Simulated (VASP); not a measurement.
# MoF (F-43m) in VASP: single point with PBE

Aim: the single point of MoF with PBE.

Everything below comes from runs of VASP 6.6.1. Logs are shortened: lines on timing, memory, paths and dates and some standing lists are left out, and cuts for length are marked.

## Step 1: The cell of the first run

The structure is cubic, space group F-43m (No. 216). The conventional cell has a = 4.886 Å, b = 4.886 Å, c = 4.886 Å, α = 90.00°, β = 90.00°, γ = 90.00°. Within 2.8 Å of Mo (site symmetry -43m) lie 4 F at 2.12 Å. Within 2.8 Å of F (site symmetry -43m) lie 4 Mo at 2.12 Å.

## Step 2: Single point, PBE, collinear spin

INCAR

```
  PREC = Accurate
  ENCUT = 520
  EDIFF = 1E-6
  ISMEAR = 0
  SIGMA = 0.1
  LREAL = False
  LASPH = True
  NELM = 150
  ALGO = Normal
  ISIF = 2
  LWAVE = False
  LCHARG = False
  ISPIN = 2
  MAGMOM = 0.69 0.69 0.69 0.69 0 0 0 0
  LORBIT = 11
  LMAXMIX = 4
  GGA = PE
  NBANDS = 56
```

KPOINTS

```
regular mesh
0
Gamma
  8 4 4
```

POSCAR

```
MoF
1.0
   -2.4429954933      0.0000000000     -2.4429954933
   -2.4429954933     -4.8859909866      2.4429954933
   -2.4429954933      4.8859909866      2.4429954933
Mo F
4 4
Direct
    0.5000000000      0.5000000000      1.0000000000
    1.0000000000      0.0000000000      0.0000000000
    0.0000000000      0.5000000000      0.5000000000
    0.5000000000      1.0000000000      0.5000000000
    0.5000000000      0.8750000000      0.1250000000
    0.0000000000      0.3750000000      0.1250000000
    0.0000000000      0.8750000000      0.6250000000
    0.5000000000      0.3750000000      0.6250000000
```

Potentials or basis: VASP PAW PBE potentials, release 64 (Mo_sv, F).

Started as:

```bash
$ cat potpaw_PBE.64/Mo_sv/POTCAR potpaw_PBE.64/F/POTCAR > POTCAR
$ mpirun -np 1 vasp_std > vasp.out
```

OUTCAR:

```text
PREC = Accurate
   ENCUT = 520
   EDIFF = 1E-6
   ISMEAR = 0
   LREAL = False
   LASPH = True
   NELM = 150
   ISIF = 2
   ISPIN = 2
   LORBIT = 11
   GGA = PE

 ion  position               nearest neighbor table
   1  0.500  0.500  0.000-   5 2.12   6 2.12   8 2.12   6 2.12   3 3.45   4 3.45   3 3.45   2 3.45
                             4 3.45   2 3.45   3 3.45   2 3.45   3 3.45   2 3.45
   2  0.000  0.000  0.000-   5 2.12   6 2.12   7 2.12   5 2.12   3 3.45   4 3.45   4 3.45   1 3.45
                             3 3.45   1 3.45   4 3.45   1 3.45   4 3.45   1 3.45
   3  0.000  0.500  0.500-   6 2.12   7 2.12   8 2.12   8 2.12   2 3.45   4 3.45   1 3.45   4 3.45
                             2 3.45   1 3.45   4 3.45   1 3.45   1 3.45   4 3.45
   4  0.500  0.000  0.500-   5 2.12   7 2.12   8 2.12   7 2.12   2 3.45   3 3.45   2 3.45   3 3.45
                             1 3.45   2 3.45   3 3.45   1 3.45   2 3.45   3 3.45
   5  0.500  0.875  0.125-   1 2.12   2 2.12   4 2.12   2 2.12
   6  0.000  0.375  0.125-   1 2.12   2 2.12   3 2.12   1 2.12
   7  0.000  0.875  0.625-   2 2.12   3 2.12   4 2.12   4 2.12
   8  0.500  0.375  0.625-   1 2.12   3 2.12   4 2.12   3 2.12

  LATTYP: Found a base centered orthorhombic cell.
 ALAT       =     6.9098347189
 B/A-ratio  =     1.4142135624
 C/A-ratio  =     0.5000000000

  Lattice vectors:

 A1 = (  -2.4429954933,  -4.8859909866,   2.4429954933)
 A2 = (  -2.4429954933,   4.8859909866,   2.4429954933)
 A3 = (  -2.4429954933,   0.0000000000,  -2.4429954933)

Analysis of symmetry for initial positions (statically):
=====================================================================
 Subroutine PRICEL returns following result:

  LATTYP: Found a face centered cubic cell.
 ALAT       =     4.8859909866
[... 12 lines left out ...]
 Subroutine GETGRP returns: Found  4 space group operations
 (whereof  4 operations were pure point group operations)
 out of a pool of  8 trial point group operations.

The static configuration has the point symmetry C_2v.

Analysis of symmetry for dynamics (positions and initial velocities):
=====================================================================
 Subroutine PRICEL returns following result:

  LATTYP: Found a face centered cubic cell.
 ALAT       =     4.8859909866
[... 12 lines left out ...]
 Subroutine GETGRP returns: Found  4 space group operations
 (whereof  4 operations were pure point group operations)
 out of a pool of  8 trial point group operations.

The dynamic configuration has the point symmetry C_2v.

Analysis of structural, dynamic, and magnetic symmetry:
=====================================================================
 Subroutine PRICEL returns following result:

  LATTYP: Found a face centered cubic cell.
 ALAT       =     4.8859909866
[... 12 lines left out ...]
 Subroutine GETGRP returns: Found  4 space group operations
 (whereof  4 operations were pure point group operations)
[... 154 lines left out ...]
 cond. band min:       7.9991379799   @ k =   0.2500   0.2500   0.2500
 fundamental gap:      0.0364917904
 Fermi energy:         7.9843166800

 spin component 1

 k-point     1 :       0.0000    0.0000    0.0000
  band No.  band energies     occupation
      1     -54.0659      1.00000
      2     -54.0450      1.00000
      3     -54.0450      1.00000
      4     -54.0381      1.00000
      5     -28.4345      1.00000
      6     -28.4051      1.00000
[... 1357 lines left out ...]
     53      10.3773      0.00000
     54      11.2112      0.00000

 [... further k-points ...]

 spin component 2

 k-point     1 :       0.0000    0.0000    0.0000
  band No.  band energies     occupation
      1     -53.4658      1.00000
      2     -53.4445      1.00000
      3     -53.4445      1.00000
      4     -53.4375      1.00000
      5     -27.7972      1.00000
      6     -27.7674      1.00000
[... 1357 lines left out ...]
     53      10.7032      0.00000
     54      11.5738      0.00000

 [... further k-points ...]

 [bands above 54 left out]

------------------------ aborting loop because EDIFF is reached ----------------------------------------

  FORCE on cell =-STRESS in cart. coord.  units (eV):
  Direction    XX          YY          ZZ          XY          YZ          ZX
  --------------------------------------------------------------------------------------
  -------------------------------------------------------------------------------------
  Total        0.2497707      0.2148480      0.2497707      0.0000000      0.0000000     -0.0145289
  in kB        3.4307890      2.9510998      3.4307890      0.0000000      0.0000000     -0.1995660
  external PRESSURE =       3.2708926 kB  Pullay stress =       0.0000000 kB

 VOLUME and BASIS-vectors are now :
 -----------------------------------------------------------------------------
  energy-cutoff  :      520.00
  volume of cell :      116.64
      direct lattice vectors                 reciprocal lattice vectors
    -2.442995493  0.000000000 -2.442995493    -0.204666771  0.000000000 -0.204666771
    -2.442995493 -4.885990987  2.442995493    -0.102333386 -0.102333386  0.102333386
    -2.442995493  4.885990987  2.442995493    -0.102333386  0.102333386  0.102333386

 POSITION                                       TOTAL-FORCE (eV/Angst)
 -----------------------------------------------------------------------------------
     -2.44300     -2.44300      0.00000         0.000000      0.005027      0.000000
      0.00000      0.00000      0.00000         0.000000      0.005027      0.000000
     -2.44300      0.00000      2.44300         0.000000      0.005027      0.000000
     -2.44300      2.44300      0.00000         0.000000      0.005027      0.000000
     -3.66449     -3.66449      1.22150         0.000000     -0.005027      0.000000
     -1.22150     -1.22150      1.22150         0.000000     -0.005027      0.000000
     -3.66449     -1.22150      3.66449         0.000000     -0.005027      0.000000
     -3.66449      1.22150      1.22150         0.000000     -0.005027      0.000000
 -----------------------------------------------------------------------------------
    total drift:                               -0.000001     -0.000046      0.000001

  FREE ENERGIE OF THE ION-ELECTRON SYSTEM (eV)
  ---------------------------------------------------
  free  energy   TOTEN  =       -48.7022339719 eV

  energy  without entropy=      -48.6852876963  energy(sigma->0) =      -48.69376083

 total charge

# of ion       s       p       d       tot
------------------------------------------
    1        2.185   6.094   3.795  12.074
    2        2.185   6.094   3.795  12.074
    3        2.185   6.094   3.795  12.074
    4        2.185   6.094   3.795  12.074
    5        1.747   4.367   0.000   6.113
    6        1.747   4.367   0.000   6.113
    7        1.747   4.367   0.000   6.113
    8        1.747   4.367   0.000   6.113
--------------------------------------------------
tot         15.728  41.842  15.181  72.751

 magnetization (x)

# of ion       s       p       d       tot
------------------------------------------
    1        0.003   0.004   0.915   0.922
    2        0.003   0.004   0.915   0.922
    3        0.003   0.004   0.915   0.922
    4        0.003   0.004   0.915   0.922
    5       -0.001   0.003   0.000   0.003
    6       -0.001   0.003   0.000   0.003
    7       -0.001   0.003   0.000   0.003
    8       -0.001   0.003   0.000   0.003
--------------------------------------------------
tot          0.008   0.030   3.658   3.697
```

OSZICAR:

```text
N       E                     dE             d eps       ncg     rms          rms(c)
DAV:   1     0.921105837150E+03    0.92111E+03   -0.50315E+04  7912   0.152E+03
DAV:   2    -0.949422844735E+01   -0.93060E+03   -0.90440E+03  8712   0.467E+02
DAV:   3    -0.519232620972E+02   -0.42429E+02   -0.40813E+02  9608   0.978E+01
DAV:   4    -0.524565792935E+02   -0.53332E+00   -0.53170E+00  8336   0.107E+01
DAV:   5    -0.524637320265E+02   -0.71527E-02   -0.71503E-02  9208   0.108E+00    0.295E+01
DAV:   6    -0.486958429630E+02    0.37679E+01   -0.19504E+01  8104   0.238E+01    0.146E+01
DAV:   7    -0.486295178565E+02    0.66325E-01   -0.14759E+00  8328   0.654E+00    0.937E+00
DAV:   8    -0.487011383557E+02   -0.71620E-01   -0.31411E-01  8664   0.257E+00    0.249E+00
DAV:   9    -0.487022032995E+02   -0.10649E-02   -0.20100E-02  8544   0.674E-01    0.490E-01
DAV:  10    -0.487020814736E+02    0.12183E-03   -0.14439E-02  8472   0.478E-01    0.159E-01
DAV:  11    -0.487022099905E+02   -0.12852E-03   -0.80619E-04  8248   0.130E-01    0.651E-02
DAV:  12    -0.487022323187E+02   -0.22328E-04   -0.60390E-05  8584   0.449E-02    0.305E-02
DAV:  13    -0.487022334590E+02   -0.11403E-05   -0.87434E-06  8264   0.172E-02    0.994E-03
DAV:  14    -0.487022339719E+02   -0.51292E-06   -0.10078E-06  4632   0.597E-03
   1 F= -.48702234E+02 E0= -.48693761E+02  d E =-.169463E-01  mag=     3.9509
```

Run time: 6.9 min. Hardware: 1 thread of Intel Xeon Platinum 8488C (Sapphire Rapids), shared host; peak memory 0.49 GiB.

What came out:

```
Free energy                                           : -48.7022 eV
Pressure                                              : 0.3 GPa
Net moment                                            : 3.95 μB per cell
Site moments                                          : Mo +0.92; F +0.00 μB
Valence electrons inside the program's atomic spheres : Mo 12.07; F 6.11
```
